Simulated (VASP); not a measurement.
# TiAlF (P4/mmm) in VASP: a series of runs

Runs on TiAlF. Level: PBE. Tasks: single point, relaxation of cell and atoms.

Program: VASP 6.6.1. These are calculated values, not measurements. Logs are shortened: lines on timing, memory, paths and dates and some standing lists are left out, and cuts for length are marked.

**1. The cell of the first run**

It takes space group P4/mmm (No. 123, tetragonal). Conventional cell: a = 3.270 Å, b = 3.270 Å, c = 4.245 Å, α = 90.00°, β = 90.00°, γ = 90.00°. Ti (site symmetry 4/mmm) has 2 F at 2.12 Å within 2.8 Å. Al (site symmetry 4/mmm) has 4 F at 2.31 Å and 8 Ti at 3.14 Å and 4 Al at 3.27 Å within 3.3 Å. Within 2.8 Å of F (site symmetry 4/mmm) lie 2 Ti at 2.12 Å and 4 Al at 2.31 Å.

The cell was generated, and may not be a known phase.

**2. Single point, PBE**

INCAR reads:

```
SYSTEM = TiAlF
PREC     = Accurate       ! precision mode
ENCUT    = 520            ! plane-wave cutoff, eV
EDIFF    = 1E-7           ! SCF threshold, eV
ISMEAR   = 0              ! smearing method
SIGMA    = 0.1            ! smearing width, eV
LREAL    = .FALSE.        ! projectors in reciprocal space
LASPH    = .TRUE.         ! aspherical terms in the spheres
NELM     = 100            ! most SCF steps
ALGO     = Normal         ! electronic algorithm
ISIF     = 2              ! what is computed and relaxed
LWAVE    = .FALSE.        ! write WAVECAR
LCHARG   = .TRUE.         ! write CHGCAR
GGA      = PE             ! functional
LELF     = .TRUE.         ! ELF
LVHAR    = .TRUE.       
NBANDS   = 18             ! bands
```

KPOINTS reads:

```
regular mesh
0
G
  6 6 4
  0 0 0
```

POSCAR reads:

```
TiAlF
1.0
    3.2699639501      0.0000000000      0.0000000000
    0.0000000000      3.2699639501      0.0000000000
    0.0000000000      0.0000000000      4.2446589571
Ti Al F
1 1 1
Direct
    0.5000000000      0.5000000000      0.5000000000
    0.0000000000      0.0000000000      0.0000000000
    0.5000000000      0.5000000000      0.0000000000
```

Potentials or basis: VASP PAW PBE potentials, release 64 (Ti_sv, Al, F).

Command:

```bash
$ cat potpaw_PBE.64/Ti_sv/POTCAR potpaw_PBE.64/Al/POTCAR potpaw_PBE.64/F/POTCAR > POTCAR
$ mpirun -np 1 vasp_std > vasp.out
```

OUTCAR:

```text
SYSTEM = TiAlF
   PREC = Accurate
   ENCUT = 520
   EDIFF = 1E-7
   ISMEAR = 0
   LREAL = .FALSE.
   LASPH = .TRUE.
   NELM = 100
   ISIF = 2
   GGA = PE

 ion  position               nearest neighbor table
   1  0.500  0.500  0.500-   3 2.12   3 2.12   2 3.14   2 3.14   2 3.14   2 3.14   2 3.14   2 3.14
                             2 3.14   2 3.14
   2  0.000  0.000  0.000-   3 2.31   3 2.31   3 2.31   3 2.31   1 3.14   1 3.14   1 3.14   1 3.14
                             1 3.14   1 3.14   1 3.14   1 3.14
   3  0.500  0.500  0.000-   1 2.12   1 2.12   2 2.31   2 2.31   2 2.31   2 2.31

  LATTYP: Found a simple tetragonal cell.
 ALAT       =     3.2699639501
 C/A-ratio  =     1.2980751537

  Lattice vectors:

 A1 = (   3.2699639501,   0.0000000000,   0.0000000000)
 A2 = (   0.0000000000,   3.2699639501,   0.0000000000)
 A3 = (   0.0000000000,   0.0000000000,   4.2446589571)

Analysis of symmetry for initial positions (statically):
=====================================================================
 Subroutine PRICEL returns:
 Original cell was already a primitive cell.

 Routine SETGRP: Setting up the symmetry group for a
 simple tetragonal supercell.

 Subroutine GETGRP returns: Found 16 space group operations
 (whereof 16 operations were pure point group operations)
 out of a pool of 16 trial point group operations.

The static configuration has the point symmetry D_4h.

Analysis of symmetry for dynamics (positions and initial velocities):
=====================================================================
 Subroutine PRICEL returns:
 Original cell was already a primitive cell.

 Routine SETGRP: Setting up the symmetry group for a
 simple tetragonal supercell.

 Subroutine GETGRP returns: Found 16 space group operations
 (whereof 16 operations were pure point group operations)
 out of a pool of 16 trial point group operations.

The dynamic configuration has the point symmetry D_4h.

 Subroutine INISYM returns: Found 16 space group operations
 (whereof 16 operations are pure point group operations),
 and found     1 'primitive' translations

----------------------------------------------------------------------------------------

                                     Primitive cell

  volume of cell :      45.3867

  direct lattice vectors                    reciprocal lattice vectors
     3.269963950  0.000000000  0.000000000     0.305813769  0.000000000  0.000000000
     0.000000000  3.269963950  0.000000000     0.000000000  0.305813769  0.000000000
     0.000000000  0.000000000  4.244658957     0.000000000  0.000000000  0.235590188

  length of vectors
     3.269963950  3.269963950  4.244658957     0.305813769  0.305813769  0.235590188

  position of ions in fractional coordinates (direct lattice)
     0.500000000  0.500000000  0.500000000
     0.000000000  0.000000000  0.000000000
     0.500000000  0.500000000  0.000000000

  ion indices of the primitive-cell ions
   primitive index   ion index
                 1           1
                 2           2
                 3           3

----------------------------------------------------------------------------------------

 KPOINTS: regular mesh

Automatic generation of k-mesh.
 Grid dimensions read from file:
 generate k-points for:    6    6    4

 Generating k-lattice:

  Cartesian coordinates                     Fractional coordinates (reciprocal lattice)
     0.050968961  0.000000000  0.000000000     0.166666667  0.000000000  0.000000000
     0.000000000  0.050968961  0.000000000     0.000000000  0.166666667  0.000000000
     0.000000000  0.000000000  0.058897547     0.000000000  0.000000000  0.250000000

  Length of vectors
     0.050968961  0.050968961  0.058897547

  Shift w.r.t. Gamma in fractional coordinates (k-lattice)
     0.000000000  0.000000000  0.000000000

 Subroutine IBZKPT returns following result:
 ===========================================

 Found     30 irreducible k-points:

 Following reciprocal coordinates:
            Coordinates               Weight
  0.000000  0.000000  0.000000      1.000000
  0.166667  0.000000  0.000000      4.000000
  0.333333  0.000000  0.000000      4.000000
  0.500000  0.000000  0.000000      2.000000
  0.166667  0.166667  0.000000      4.000000
  0.333333  0.166667  0.000000      8.000000
[... 16 lines left out ...]
  0.333333  0.000000  0.500000      4.000000
  0.500000  0.000000  0.500000      2.000000
 [... further k-points ...]
   k-points           NKPTS =     30   k-points in BZ     NKDIM =     30   number of bands    NBANDS=     18
   number of dos      NEDOS =    301   number of ions     NIONS =      3
   total plane-waves  NPLWV =  18432
   dimension x,y,z NGX =    24 NGY =   24 NGZ =   32
   dimension x,y,z NGXF=    48 NGYF=   48 NGZF=   64
   ions per type =               1   1   1
   NGX,Y,Z   is equivalent  to a cutoff of  12.20, 12.20, 12.53 a.u.
   NGXF,Y,Z  is equivalent  to a cutoff of  24.40, 24.40, 25.07 a.u.
 SYSTEM =  TiAlF
   PREC   = accura    normal or accurate (medium, high low for compatibility)
   ISTART =      0    job   : 0-new  1-cont  2-samecut
   ICHARG =      2    charge: 1-file 2-atom 10-const
   ISPIN  =      1    spin polarized calculation?
   LNONCOLLINEAR =      F non collinear calculations
   LSORBIT =      F    spin-orbit coupling
   LASPH  =      T    aspherical Exc in radial PAW
   ENCUT  =  520.0 eV  38.22 Ry    6.18 a.u.   6.08  6.08  7.89*2*pi/ulx,y,z
   NELM   =    100;   NELMIN=  2; NELMDL= -5     # of ELM steps
   EDIFF  = 0.1E-06   stopping-criterion for ELM
   LREAL  =      F    real-space projection
   EDIFFG = 0.1E-05   stopping-criterion for IOM
   NSW    =      0    number of steps for IOM
   IBRION =     -1    ionic relax: 0-MD 1-quasi-New 2-CG
   NFREE  =      0    steps in history (QN), initial steepest desc. (CG)
   ISIF   =      2    stress and relaxation
   ISYM   =      2    0-nonsym 1-usesym 2-fastsym
   POTIM  = 0.5000    time-step for ionic-motion
   TEBEG  =    0.0;   TEEND  =   0.0 temperature during run
   PSTRESS=    0.0 pullay stress
   NELECT =      22.0000    total number of electrons
   NUPDOWN=      -1.0000    fix difference up-down
   EMIN   =  10.00;   EMAX   =-10.00  energy-range for DOS
   EFERMI =   0.00;   METHOD = LEGACY
   ISMEAR =     0;   SIGMA  =   0.10  broadening in eV -4-tet -1-fermi 0-gaus
   EFERMI_NEDOS =   21; number of points for ismear=-14 and -15
   IALGO  =     38    algorithm
   IMIX   =      4    mixing-type and parameters
     AMIX     =   0.40;   BMIX     =  1.00
     AMIX_MAG =   1.60;   BMIX_MAG =  1.00
  volume/ion in A,a.u.               =      15.13       102.09
  Fermi-wavevector in a.u.,A,eV,Ry     =   1.285996  2.430179 22.501106  1.653785
  Thomas-Fermi vector in A             =   2.418097
   LORBIT       =      0    0 simple, 1 ext, 2 COOP (PROOUT), +10 PAW based schemes
   GGA     = PE    functional components
   LHFCALC =     F    Hartree Fock is set to
   AEXX    =    0.0000 exact exchange contribution
   IVDW    =     0    specifies the selected vdW correction
   LEPSILON=     F    determine dielectric tensor
   LRPA    =     F    only Hartree local field effects (RPA)
 non-spin polarized calculation
 Gauss-broadening in eV      SIGMA  =   0.10
  energy-cutoff  :      520.00
  volume of cell :       45.39
 maximum number of plane-waves:      1242
   NGX = 13   NGY = 13   NGZ = 15

 number of electron      21.9999998 magnetization

 Free energy of the ion-electron system (eV)
  ---------------------------------------------------
  ext. energy  EPLUGINS =         0.00000000
  ---------------------------------------------------
  free energy    TOTEN  =       -15.45915541 eV

  energy without entropy =      -15.45115812  energy(sigma->0) =      -15.45515677

 E-fermi :   7.4500     XC(G=0): -10.5364

 val. band max:        7.4289482401   @ k =   0.0000   0.0000   0.0000
 cond. band min:       7.4574972076   @ k =   0.5000   0.5000   0.5000
 fundamental gap:      0.0285489674
 Fermi energy:         7.4499853187

 k-point     1 :       0.0000    0.0000    0.0000
  band No.  band energies     occupation
      1     -50.1455      2.00000
      2     -26.6998      2.00000
      3     -26.2156      2.00000
      4     -26.2156      2.00000
      5     -19.9078      2.00000
      6      -1.5079      2.00000
[... 10 lines left out ...]
     17      13.3224      0.00000
     18      13.9867      0.00000

 k-point     2 :       0.1667    0.0000    0.0000
  band No.  band energies     occupation
      1     -50.1432      2.00000
      2     -26.6969      2.00000
      3     -26.2433      2.00000
      4     -26.2133      2.00000
      5     -19.8820      2.00000
      6      -1.7916      2.00000
[... 10 lines left out ...]
     17      11.5567      0.00000
     18      14.1247      0.00000

 k-point     3 :       0.3333    0.0000    0.0000
  band No.  band energies     occupation
      1     -50.1386      2.00000
      2     -26.6911      2.00000
      3     -26.2983      2.00000
      4     -26.2088      2.00000
      5     -19.8295      2.00000
      6      -2.6001      2.00000
[... 10 lines left out ...]
     17      11.8123      0.00000
     18      14.2081      0.00000

 k-point     4 :       0.5000    0.0000    0.0000
  band No.  band energies     occupation
      1     -50.1364      2.00000
      2     -26.6882      2.00000
      3     -26.3257      2.00000
      4     -26.2065      2.00000
      5     -19.8034      2.00000
      6      -2.9158      2.00000
[... 10 lines left out ...]
     17      12.7738      0.00000
     18      13.5676      0.00000

 k-point     5 :       0.1667    0.1667    0.0000
  band No.  band energies     occupation
      1     -50.1409      2.00000
      2     -26.6940      2.00000
      3     -26.2416      2.00000
      4     -26.2400      2.00000
      5     -19.8576      2.00000
      6      -1.8901      2.00000
[... 10 lines left out ...]
     17      11.7197      0.00000
     18      12.2887      0.00000

 k-point     6 :       0.3333    0.1667    0.0000
  band No.  band energies     occupation
      1     -50.1364      2.00000
      2     -26.6883      2.00000
      3     -26.2954      2.00000
      4     -26.2358      2.00000
      5     -19.8084      2.00000
      6      -2.4812      2.00000
[... 10 lines left out ...]
     17      11.6208      0.00000
     18      12.9657      0.00000

 k-point     7 :       0.5000    0.1667    0.0000
  band No.  band energies     occupation
      1     -50.1341      2.00000
      2     -26.6854      2.00000
      3     -26.3225      2.00000
      4     -26.2333      2.00000
      5     -19.7835      2.00000
      6      -2.7675      2.00000
[... 10 lines left out ...]
     17      12.2376      0.00000
     18      13.8132      0.00000

 k-point     8 :       0.3333    0.3333    0.0000
  band No.  band energies     occupation
      1     -50.1319      2.00000
      2     -26.6826      2.00000
      3     -26.2903      2.00000
      4     -26.2887      2.00000
      5     -19.7654      2.00000
      6      -2.2969      2.00000
[... 10 lines left out ...]
     17      11.6889      0.00000
     18      13.5749      0.00000
[... 229 lines left out ...]
     17      12.3043      0.00000
     18      12.8730      0.00000

 k-point    20 :       0.5000    0.5000    0.2500
  band No.  band energies     occupation
      1     -50.1270      2.00000
      2     -26.7268      2.00000
      3     -26.3123      2.00000
      4     -26.3122      2.00000
      5     -19.5905      2.00000
      6      -2.3161      2.00000
[... 10 lines left out ...]
     17      12.1069      0.00000
     18      13.3990      0.00000

 k-point    21 :       0.0000    0.0000    0.5000
  band No.  band energies     occupation
      1     -50.1445      2.00000
      2     -26.8055      2.00000
      3     -26.2145      2.00000
      4     -26.2145      2.00000
      5     -19.6254      2.00000
      6      -2.5381      2.00000
[... 10 lines left out ...]
     17      15.5245      0.00000
     18      15.5292      0.00000

 k-point    22 :       0.1667    0.0000    0.5000
  band No.  band energies     occupation
      1     -50.1423      2.00000
      2     -26.8016      2.00000
      3     -26.2420      2.00000
      4     -26.2122      2.00000
      5     -19.6021      2.00000
      6      -2.4640      2.00000
[... 10 lines left out ...]
     17      14.0239      0.00000
     18      14.9599      0.00000

 k-point    23 :       0.3333    0.0000    0.5000
  band No.  band energies     occupation
      1     -50.1378      2.00000
      2     -26.7936      2.00000
      3     -26.2967      2.00000
      4     -26.2077      2.00000
      5     -19.5543      2.00000
      6      -2.6671      2.00000
[... 10 lines left out ...]
     17      12.3435      0.00000
     18      14.0264      0.00000

 k-point    24 :       0.5000    0.0000    0.5000
  band No.  band energies     occupation
      1     -50.1355      2.00000
      2     -26.7896      2.00000
      3     -26.3238      2.00000
      4     -26.2054      2.00000
      5     -19.5299      2.00000
      6      -3.0058      2.00000
[... 10 lines left out ...]
     17      11.9070      0.00000
     18      13.6182      0.00000

 [... further k-points ...]

------------------------ aborting loop because EDIFF is reached ----------------------------------------

  FORCE on cell =-STRESS in cart. coord.  units (eV):
  Direction    XX          YY          ZZ          XY          YZ          ZX
  --------------------------------------------------------------------------------------
  -------------------------------------------------------------------------------------
  Total       -0.0571979     -0.0571979      0.0693404      0.0000000      0.0000000      0.0000000
  in kB       -2.0191200     -2.0191200      2.4477575      0.0000000      0.0000000      0.0000000
  external PRESSURE =      -0.5301608 kB  Pullay stress =       0.0000000 kB

 VOLUME and BASIS-vectors are now :
 -----------------------------------------------------------------------------
  energy-cutoff  :      520.00
  volume of cell :       45.39
      direct lattice vectors                 reciprocal lattice vectors
     3.269963950  0.000000000  0.000000000     0.305813769  0.000000000  0.000000000
     0.000000000  3.269963950  0.000000000     0.000000000  0.305813769  0.000000000
     0.000000000  0.000000000  4.244658957     0.000000000  0.000000000  0.235590188

 POSITION                                       TOTAL-FORCE (eV/Angst)
 -----------------------------------------------------------------------------------
      1.63498      1.63498      2.12233         0.000000      0.000000      0.000000
      0.00000      0.00000      0.00000         0.000000      0.000000      0.000000
      1.63498      1.63498      0.00000         0.000000      0.000000      0.000000
 -----------------------------------------------------------------------------------
    total drift:                                0.000000     -0.000000     -0.000000

  FREE ENERGIE OF THE ION-ELECTRON SYSTEM (eV)
  ---------------------------------------------------
  free  energy   TOTEN  =       -15.4591554087 eV

  energy  without entropy=      -15.4511581235  energy(sigma->0) =      -15.45515677
```

Run time: 35 s. Hardware: 1 thread of Intel Xeon 8259CL, shared host; peak memory 0.16 GiB.

Results:

* Free energy: -15.4592 eV
* Pressure: -0.1 GPa
* Band gap on the k mesh: zero (bands 11 and 12 overlap by 0.34 eV)

Stress tensor (GPa, compression positive):
```
-0.20  0.00  0.00
 0.00 -0.20  0.00
 0.00  0.00  0.24
```

Caveat: the k points lie up to 0.37 Å⁻¹ apart.

(Continued in part 2 of 2.)

The gap in the log of VASP goes by the Fermi energy; the results here count the filled bands.